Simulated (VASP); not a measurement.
MoS2, 6 atoms in the cell. The typed cell holds 6 atoms: a = 3.118 Å, b = 3.118 Å, c = 12.096 Å, α = 90.00°, β = 90.00°, γ = 120.00°. 

* Program: VASP 6.6.1
* Task: single point
* Functional: PBE
* Dispersion: D3(BJ)
* Potentials or basis: VASP PAW PBE potentials, release 64 (Mo_sv, S)
* Cutoff: 520 eV
* k mesh: 12 × 12 × 4
* Occupations: gaussian, width 0.05 eV
* Spin: no spin polarisation
* Dipole correction: no
* Further INCAR settings: ALGO = Normal; EDIFF = 1e-07; NBANDS = 35

Potentials or basis: VASP PAW PBE potentials, release 64 (Mo_sv, S).

Launch:

```bash
$ cat potpaw_PBE.64/Mo_sv/POTCAR potpaw_PBE.64/S/POTCAR > POTCAR
$ mpirun -np 1 vasp_std > vasp.out
```

Hardware: 1 thread of Intel Xeon 8481C (shared host).

Task: How long does it take, and how much memory?

Result: Wall time 2.7 min on 1 thread of Intel Xeon 8481C, with other jobs on the host, peak memory 0.35 GiB. Counts: scf iterations 16, k points 69.
